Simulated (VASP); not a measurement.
A run of VASP 6.6.1 is set up as follows.

The input INCAR:

```
PREC = Accurate ; ENCUT = 1340
EDIFF = 1E-6 ; ISMEAR = 0
SIGMA = 0.02 ; LREAL = F
LASPH = T ; NELM = 120
ALGO = Normal ; ISIF = 2
LWAVE = F ; LCHARG = F
GGA = PE ; IVDW = 12
NBANDS = 15 ; GGA_COMPAT = F
```

Contents of KPOINTS:

```
Automatic mesh
0
Gamma
  8 8 8
```

File POSCAR:

```
BaO
1.0
    0.0000000000      2.7644660909      2.7644660909
    2.7644660909      0.0000000000      2.7644660909
    2.7644660909      2.7644660909      0.0000000000
Ba O
1 1
Direct
    0.0000000000      0.0000000000      0.0000000000
    0.5000000000      0.5000000000      0.5000000000
```

Potentials or basis: VASP PAW PBE potentials, release 64 (Ba_sv, O_h).

Run with:

```bash
$ cat potpaw_PBE.64/Ba_sv/POTCAR potpaw_PBE.64/O_h/POTCAR > POTCAR
$ mpirun -np 1 vasp_std > vasp.out
```

Task: Estimate the dispersion energy per atom.

Result: -0.228 eV.

Task: Estimate the band gap on the k mesh.

Result: 1.96 eV.

Caveat: spin-orbit coupling is left out, which moves the levels of the heavy elements. A k mesh can miss the band edges.

The PBE+D3(BJ) single point behind this (2 atoms in its input) took 70 s on one MPI rank of AMD EPYC 7R13 (Zen 3). The host was shared with other jobs, which can slow a run.
